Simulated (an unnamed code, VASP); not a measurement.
# One calculation of Ni, two programs

```
Ni
1.0
     2.22831    0.00000    0.00000
     0.00000    2.22831    0.00000
     0.00000    0.00000    2.22831
Ni
1
Direct
  0.00000 0.00000 0.00000
```

Alike in both runs: task single point; functional LDA; k mesh 16 × 16 × 16; occupations fermi-dirac, width 0.1 eV; no spin polarisation.

|  | VASP | unnamed code |
| --- | --- | --- |
| version | VASP 6.6.1 | unnamed code |
| potentials or method | VASP PAW LDA potentials, release 64 (Ni), cutoff 600 eV | plane waves (420 eV) with PAW, scalar-relativistic |
| valence electrons in the cell | 10 | 18 |

```csv
,VASP,unnamed code,unnamed code less VASP
pressure (GPa),8.1,8.4,+0.31
```

LDA's correlation is that of Perdew and Zunger in VASP and of Perdew and Wang (1992) in the unnamed code. VASP's potentials hold 10 valence electrons a cell and the unnamed code's 18, so a difference there can come from the potentials and not from the codes.

How long it took:

|  | VASP | unnamed code |
| --- | --- | --- |
| wall time | not given | 1.1 s |
| run on | 1 core | 2 threads |
| processor | AMD EPYC 7R13 | Arm Neoverse V1 |
| launch command | `mpirun -np 1 vasp_std > vasp.out` | `dft run input.yaml --threads 2 --pin off --max-ram 5120MiB --backend cpu --events-out ev --progress --plain --runs-dir out` |

Each time is that of a single run on a host shared with other jobs, which can slow it. A time includes anything else that the run computed. The unnamed code was a development build.
